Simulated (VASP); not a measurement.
Set up this calculation in VASP 6.6.1, as the native input.

- Task: electric field gradients
- Functional: LDA
- Potentials or basis: VASP PAW LDA potentials, release 64 (Ag)
- Cutoff: 400 eV
- k mesh: 16 × 16 × 16
- Occupations: fermi-dirac, width 0.08 eV
- Spin: no spin polarisation
- Dipole correction: no
- Further INCAR settings: ALGO = Normal; EDIFF = 1e-08; NBANDS = 12

The structure of Ag lies in POSCAR:

```
Ag
1.0
   -1.6515218326      1.6515218326      1.6515218326
    1.6515218326     -1.6515218326      1.6515218326
    1.6515218326      1.6515218326     -1.6515218326
Ag
1
Direct
    0.0000000000      0.0000000000      0.0000000000
```

This isn't the form of Ag at room conditions, which is fcc.

The input as run:

INCAR

```
PREC = Accurate
ENCUT = 400
EDIFF = 1E-8
ISMEAR = -1
SIGMA = 0.08
LREAL = False
LASPH = True
NELM = 120
ALGO = Normal
ISIF = 2
LWAVE = False
LCHARG = False
LEFG = True
NBANDS = 12
GGA_COMPAT = False
```

KPOINTS

```
Automatic mesh
0
Gamma
  16 16 16
```

Potentials or basis: VASP PAW LDA potentials, release 64 (Ag).

Launch:

```sh
$ cat potpaw_LDA.64/Ag/POTCAR > POTCAR
$ mpirun -np 1 vasp_std > vasp.out
```

It gave:

```
Pressure                                : -11.1 GPa
Band gap on the k mesh                  : zero (an odd number of electrons rules out a gap without spin polarisation)
Largest electric field gradient by atom : under 0.05 V/Å² on every atom
```

Caveat: the cell stands under tension.

Run time: 10 s on 1 thread of Intel Xeon 8481C (shared host), peak memory 0.13 GiB.
